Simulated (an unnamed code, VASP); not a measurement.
# KC in VASP and in the unnamed code

```xyz
2
Lattice="3.3703 0.0000 0.0000 -1.6852 2.9188 0.0000 0.0000 0.0000 5.3108" Properties=species:S:1:pos:R:3 pbc="T T T"
K     0.0000    0.0000    2.6554
C     0.0000    0.0000    0.0000
```

Alike in both runs: task relaxation of cell and atoms; functional PBE; k mesh 7 × 7 × 4; occupations gaussian, width 0.2 eV; no spin polarisation.

|  | VASP | unnamed code |
| --- | --- | --- |
| version | VASP 6.6.1 | unnamed code |
| potentials or method | VASP PAW PBE potentials, release 64 (K_sv, C) | scalar-relativistic, plane waves, PAW |
| plane-wave cutoff (eV) | 600 | 420 |
| valence electrons in the cell | 13 | 13 |

The unnamed code gave:

| Item | Value |
| --- | --- |
| gap on the k mesh at the Fermi level, each at its own relaxed structure (eV) | none |
| relaxed volume (Å³/atom) | 25.19 |
| relaxed length of the cell vector where the two differ most in proportion (Å) | 3.338 |

Estimate VASP's values.

gap on the k mesh at the Fermi level, each at its own relaxed structure (eV): none; relaxed volume (Å³/atom): 25.65; relaxed length of the cell vector where the two differ most in proportion (Å): 3.359.

A gap of «none» marks a metal or a gap that the smearing closes.

Time and hardware:

- unnamed code: 2.2 s of wall time on 1 thread of an Intel Xeon at 2.3 GHz, started by `dft run input.yaml --threads 1 --pin off --max-ram 2560MiB --backend cpu --events-out ev --progress --plain --runs-dir out`.

Each time is that of a single run on a host shared with other jobs, which can slow it. The unnamed code's time covers its whole relaxation, of 3 steps. The unnamed code was a development build. These times show the scale of the cost.
